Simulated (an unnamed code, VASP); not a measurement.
**Two plane-wave programs on SnTe**

File POSCAR:

```
SnTe
1.0
    0.0000000000      3.6111460000      3.6111460000
    3.6111460000      0.0000000000      3.6111460000
    3.6111460000      3.6111460000      0.0000000000
Te Sn
1 1
Direct
    0.2500000000      0.2500000000      0.2500000000
    0.0000000000      0.0000000000      0.0000000000
```

The input INCAR.step1:

```
PREC = Accurate ; ENCUT = 600
ISMEAR = -1 ; SIGMA = 0.05
LREAL = F ; LASPH = T
NELM = 60 ; GGA = PE
ALGO = Normal ; EDIFF = 1E-4
LWAVE = T ; LCHARG = F
```

The input INCAR.step2:

```
PREC = Accurate ; ENCUT = 600
EDIFF = 1E-7 ; ISMEAR = -1
SIGMA = 0.05 ; LREAL = F
LASPH = T ; NELM = 60
ALGO = Normal ; ISIF = 3
LWAVE = F ; LCHARG = F
METAGGA = R2SCAN ; LMIXTAU = T
LUSE_VDW = T ; IVDW_NL = 2
BPARAM = 11.95 ; CPARAM = 0.0093
IBRION = 2 ; NSW = 60
EDIFFG = -0.01 ; ISTART = 1
```

KPOINTS

```
Automatic mesh
0
Gamma
  7 7 7
```

Contents of input.yaml:

```yaml
crystal:
  lattice:
    - [0.0, 3.611146, 3.611146]
    - [3.611146, 0.0, 3.611146]
    - [3.611146, 3.611146, 0.0]
  atoms:
    - { symbol: Te, position: [0.25, 0.25, 0.25] }
    - { symbol: Sn, position: [0.0, 0.0, 0.0] }
hamiltonian:
  xc: r2scan
  pseudopotentials: { kind: paw }
  dispersion: rvv10
kpoints:
  mp_grid: { grid: [7, 7, 7] }
scf:
  occupations: { method: fermi_dirac, width: 0.05 }
output:
  forces: true
  stress: true
  eigenvalues: true
relax:
  f_tol: 0.01
  max_steps: 40
  cell: { stress_tol: 0.05 }
```

Alike in both runs: task relaxation of cell and atoms; functional r2SCAN; dispersion rVV10; k mesh 7 × 7 × 7; occupations fermi-dirac, width 0.05 eV; no spin polarisation.

|  | VASP | unnamed code |
| --- | --- | --- |
| version | VASP 6.6.1 | unnamed code |
| potentials or method | VASP PAW PBE potentials, release 64 (Te, Sn_d) | unnamed-code PAW |
| plane-wave cutoff (eV) | 600 | 500 |
| valence electrons in the cell | 20 | 30 |

|  | VASP | unnamed code | unnamed code less VASP |
| --- | --- | --- | --- |
| gap on the k mesh at the Fermi level, each at its own relaxed structure (eV) | 0.25 | 0.24 | -0.005 |
| relaxed volume (Å³/atom) | 45.22 | 45.06 | -0.157 |
| relaxed length of the cell vector where the two differ most in proportion (Å) | 5.038 | 5.032 | -0.0058 |

VASP's potentials were made for PBE, not for r2SCAN. VASP's potentials hold 20 valence electrons a cell and the unnamed code's 30, so a difference there can come from the potentials and not from the codes.

Neither program's run includes spin-orbit coupling. Noted on the unnamed code's run: odd divisions of the mesh miss points on the zone boundary, where band edges often lie, so the gap on the mesh can be too wide; the plane-wave basis is chosen anew once the cell has moved, so the energies of steps on either side of that aren't comparable.

Cost of the runs:

|  | VASP | unnamed code |
| --- | --- | --- |
| wall time | not given | 22 s |
| run on | 1 core | 2 threads |
| processor | Intel Xeon Platinum 8488C (Sapphire Rapids) | Intel Xeon Platinum 8488C (Sapphire Rapids) |
| launch command | `mpirun -np 1 vasp_std > vasp.out` | `dft run input.yaml --threads 2 --pin off --max-ram 5632MiB --backend cpu --events-out ev --progress --plain --runs-dir out` |

Each run was timed once on a host shared with other jobs, which can slow it. The unnamed code's time covers its whole relaxation, of 3 steps. The unnamed code was a development build.
